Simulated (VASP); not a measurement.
# Sb in VASP: notebook

The runs below take Sb through single point, with PBE+D3(BJ).

All numbers are computed with VASP 6.6.1; they aren't measurements. Logs are shortened: lines on timing, memory, paths and dates and some standing lists are left out, and cuts for length are marked.

## 1. The cell of the first run

The cell holds a slab with vacuum, 4 atoms: a = 4.069 Å, b = 4.069 Å, c = 20.800 Å, α = 90.00°, β = 90.00°, γ = 120.00°.

## 2. Single point, PBE+D3(BJ) (layers slid over each other, then relaxed in part)

The input, INCAR:

```
SYSTEM = Sb
ALGO = Normal
DIPOL = 0.5 0.5 0.364
EDIFF = 1E-7
ENCUT = 520
GGA = PE
IDIPOL = 3
ISIF = 2
ISMEAR = 0
IVDW = 12
LASPH = .TRUE.
LCHARG = .FALSE.
LDIPOL = .TRUE.
LREAL = .FALSE.
LWAVE = .FALSE.
NBANDS = 18
NELM = 100
PREC = Accurate
SIGMA = 0.05
```

The input, KPOINTS:

```
k-points
0
G
  9 9 1
  0 0 0
```

The input, POSCAR:

```
Sb
1.0
    4.0686848921      0.0000000000      0.0000000000
   -2.0343424461      3.5235844766      0.0000000000
    0.0000000000      0.0000000000     20.8000277116
Sb
4
Direct
    0.3333333333      0.6666666667      0.2959334015
    0.6666666667      0.3333333333      0.2163458656
    0.8888888889      1.0000000000      0.5117537136
    0.5555555556      1.3333333333      0.4325448251
```

Potentials or basis: VASP PAW PBE potentials, release 64 (Sb).

Command:

```bash
$ cat potpaw_PBE.64/Sb/POTCAR > POTCAR
$ mpirun -np 1 vasp_std > vasp.out
```

OUTCAR:

```text
SYSTEM = Sb
   EDIFF = 1E-7
   ENCUT = 520
   GGA = PE
   ISIF = 2
   ISMEAR = 0
   IVDW = 12
   LASPH = .TRUE.
   LREAL = .FALSE.
   NELM = 100
   PREC = Accurate
 IVDW          = 12

 ion  position               nearest neighbor table
   1  0.333  0.667  0.296-   2 2.87   2 2.87   2 2.87   4 3.46   4 3.71
   2  0.667  0.333  0.216-   1 2.87   1 2.87   1 2.87
   3  0.889  0.000  0.512-   4 2.87   4 2.87   4 2.87
   4  0.556  0.333  0.433-   3 2.87   3 2.87   3 2.87   1 3.46   1 3.71

  LATTYP: Found a hexagonal cell.
 ALAT       =     4.0686848921
 C/A-ratio  =     5.1122237930

  Lattice vectors:

 A1 = (   4.0686848921,   0.0000000000,   0.0000000000)
 A2 = (  -2.0343424461,   3.5235844766,   0.0000000000)
 A3 = (   0.0000000000,   0.0000000000,  20.8000277116)

Analysis of symmetry for initial positions (statically):
=====================================================================
 Subroutine PRICEL returns:
 Original cell was already a primitive cell.

 Routine SETGRP: Setting up the symmetry group for a
 hexagonal supercell.

 Subroutine GETGRP returns: Found  1 space group operations
 (whereof  1 operations were pure point group operations)
 out of a pool of 24 trial point group operations.

The static configuration has the point symmetry C_1 .

Analysis of symmetry for dynamics (positions and initial velocities):
=====================================================================
 Subroutine PRICEL returns:
 Original cell was already a primitive cell.

 Routine SETGRP: Setting up the symmetry group for a
 hexagonal supercell.

 Subroutine GETGRP returns: Found  1 space group operations
 (whereof  1 operations were pure point group operations)
 out of a pool of 24 trial point group operations.

The dynamic configuration has the point symmetry C_1 .

 Subroutine INISYM returns: Found  1 space group operations
 (whereof  1 operations are pure point group operations),
 and found     1 'primitive' translations

----------------------------------------------------------------------------------------

                                     Primitive cell

  volume of cell :     298.1966

  direct lattice vectors                    reciprocal lattice vectors
     4.068684892  0.000000000  0.000000000     0.245779663  0.141900954  0.000000000
    -2.034342446  3.523584477  0.000000000     0.000000000  0.283801909  0.000000000
     0.000000000  0.000000000 20.800027712     0.000000000  0.000000000  0.048076859

  length of vectors
[... 95 lines left out ...]
   TEBEG  =    0.0;   TEEND  =   0.0 temperature during run
   PSTRESS=    0.0 pullay stress
   NELECT =      20.0000    total number of electrons
   NUPDOWN=      -1.0000    fix difference up-down
   EMIN   =  10.00;   EMAX   =-10.00  energy-range for DOS
   EFERMI =   0.00;   METHOD = LEGACY
   ISMEAR =     0;   SIGMA  =   0.05  broadening in eV -4-tet -1-fermi 0-gaus
   EFERMI_NEDOS =   21; number of points for ismear=-14 and -15
   IALGO  =     38    algorithm
   IMIX   =      4    mixing-type and parameters
     AMIX     =   0.40;   BMIX     =  1.00
     AMIX_MAG =   1.60;   BMIX_MAG =  1.00
  volume/ion in A,a.u.               =      74.55       503.08
  Fermi-wavevector in a.u.,A,eV,Ry     =   0.665146  1.256945  6.019487  0.442420
  Thomas-Fermi vector in A             =   1.739052
   LORBIT       =      0    0 simple, 1 ext, 2 COOP (PROOUT), +10 PAW based schemes
   GGA     = PE    functional components
   LHFCALC =     F    Hartree Fock is set to
   AEXX    =    0.0000 exact exchange contribution
   IVDW    =    12    specifies the selected vdW correction
   LEPSILON=     F    determine dielectric tensor
   LRPA    =     F    only Hartree local field effects (RPA)
 non-spin polarized calculation
 Gauss-broadening in eV      SIGMA  =   0.05
  energy-cutoff  :      520.00
  volume of cell :      298.20
 maximum number of plane-waves:      8073
   NGX = 15   NGY = 15   NGZ = 77

 dipolmoment           0.000000      0.000000     -0.003878 electrons x Angstroem

 number of electron      20.0000001 magnetization

 dipolmoment           0.000000      0.000000      0.008560 electrons x Angstroem

 Free energy of the ion-electron system (eV)
  ---------------------------------------------------
  ext. energy  EPLUGINS =         0.00000000
  ---------------------------------------------------
  free energy    TOTEN  =       -16.18679997 eV

  energy without entropy =      -16.18679130  energy(sigma->0) =      -16.18679563

 E-fermi :   0.5632     XC(G=0):  -4.5973

 val. band max:        0.4443234345   @ k =   0.0000   0.1111   0.0000
 cond. band min:       0.6768323713   @ k =   0.3333  -0.0000   0.0000
 fundamental gap:      0.2325089368
 Fermi energy:         0.5631976617

 k-point     1 :       0.0000    0.0000    0.0000
  band No.  band energies     occupation
      1     -11.8512      2.00000
      2     -11.4993      2.00000
      3      -7.3462      2.00000
      4      -5.9791      2.00000
      5      -1.6547      2.00000
      6      -0.3603      2.00000
[... 481 lines left out ...]
      5      -3.8732      2.00000
      6      -3.1578      2.00000
[... 10 lines left out ...]
     17       5.2784      0.00000
     18       5.6197      0.00000

 [... further k-points ...]

------------------------ aborting loop because EDIFF is reached ----------------------------------------

 vacuum level on the upper side and lower side of the slab       (xc-potential included)        -0.041        -0.146

 Edisp (eV)   -1.32311

 E8    (eV) :    -0.6382

  FORCE on cell =-STRESS in cart. coord.  units (eV):
  Direction    XX          YY          ZZ          XY          YZ          ZX
  --------------------------------------------------------------------------------------
  -------------------------------------------------------------------------------------
  Total       0.76051     0.81738     0.20282    -0.35972    -0.23212     0.56036
  in kB       4.08613     4.39171     1.08973    -1.93276    -1.24716     3.01077
  external pressure =        3.19 kB  Pullay stress =        0.00 kB

 VOLUME and BASIS-vectors are now :
 -----------------------------------------------------------------------------
  energy-cutoff  :      520.00
  volume of cell :      298.20
      direct lattice vectors                 reciprocal lattice vectors
     4.068684892  0.000000000  0.000000000     0.245779663  0.141900954  0.000000000
    -2.034342446  3.523584477  0.000000000     0.000000000  0.283801909  0.000000000
     0.000000000  0.000000000 20.800027712     0.000000000  0.000000000  0.048076859

 POSITION                                       TOTAL-FORCE (eV/Angst)
 -----------------------------------------------------------------------------------
     -0.00000      2.34906      6.15542        -0.103209      0.040560      0.084640
      2.03434      1.17453      4.50000        -0.038590      0.020416     -0.074837
      3.61661      0.00000     10.64449         0.056527     -0.015157      0.077582
      1.58227      1.17453      8.99694         0.085271     -0.045819     -0.087385
 -----------------------------------------------------------------------------------
    total drift:                                0.000018      0.000011     -0.000043

  FREE ENERGIE OF THE ION-ELECTRON SYSTEM (eV)
  ---------------------------------------------------
  free  energy   TOTEN  =       -17.5099070544 eV

  energy  without entropy=      -17.5098983793  energy(sigma->0) =      -17.50990272

 vacuum level on the upper side and lower side of the slab         4.590         4.483
```

Wall time 5.5 min (1 thread of Oxide Virtual Turin-like, shared host); peak memory 0.41 GiB.

Results:

- Free energy: -17.5099 eV
- Largest force: 0.140 eV/Å
- Dispersion energy per atom: -0.331 eV

Forces in eV/Å, atoms in the order of the input:
```
Sb  -0.103  0.041  0.085
Sb  -0.039  0.020 -0.075
Sb   0.057 -0.015  0.078
Sb   0.085 -0.046 -0.087
```

Caveat: the cell differs from its parent crystal (layers slid over each other, then relaxed in part); spin-orbit coupling is left out, which moves the levels of the heavy elements.

## 3. Single point, PBE+D3(BJ) (layers slid over each other, then relaxed in part)

The input, INCAR:

```
PREC = Accurate
ENCUT = 520
EDIFF = 1E-6
ISMEAR = 0
SIGMA = 0.05
LREAL = False
LASPH = True
NELM = 100
ALGO = Normal
ISIF = 2
LWAVE = False
LCHARG = True
LDIPOL = True
IDIPOL = 3
DIPOL = 0.5 0.5 0.381
GGA = PE
IVDW = 12
LELF = True
LVHAR = True
LVACPOTAV = True
NBANDS = 18
```

The input, KPOINTS:

```
regular mesh
0
Gamma
  9 9 1
```

The input, POSCAR:

```
Sb
1.0
    4.0686848921      0.0000000000      0.0000000000
   -2.0343424461      3.5235844766      0.0000000000
    0.0000000000      0.0000000000     20.8000277116
Sb
4
Direct
    0.3333333333      0.6666666667      0.2957208784
    0.6666666667      0.3333333333      0.2163458656
    0.8888888889      1.2222222222      0.5463560299
    0.5555555556      1.5555555556      0.4670066575
```

Potentials or basis: VASP PAW PBE potentials, release 64 (Sb).

Command:

```bash
$ cat potpaw_PBE.64/Sb/POTCAR > POTCAR
$ mpirun -np 1 vasp_std > vasp.out
```

Run time: 4.1 min. Hardware: 1 thread of Oxide Virtual Turin-like, shared host; peak memory 0.41 GiB.

Results (log left out):

```yaml
Free_energy: -17.3683 eV
Largest_force: 0.121 eV/Å
Band_gap_on_the_k_mesh: 0.72 eV (least direct gap 1.23 eV)
Dispersion_energy_per_atom: -0.301 eV
```

Forces on the atoms (eV/Å):
```
Sb  -0.076  0.030  0.089
Sb  -0.036  0.010 -0.085
Sb   0.039 -0.017  0.084
Sb   0.073 -0.023 -0.089
```

Levels at points of the mesh, in eV from the valence-band top:
```
           k point  band 6  band 7  band 8  band 9  band 10  band 11  band 12  band 13  band 14  band 15
(0.00, 0.00, 0.00)   -0.20   -0.17   -0.15   -0.11    -0.06     1.38     1.98     2.59     2.61     2.67
```

Caveat: the cell differs from its parent crystal (layers slid over each other, then relaxed in part); spin-orbit coupling is left out, which moves the levels of the heavy elements.

(Part 1 of 2 ends here.)
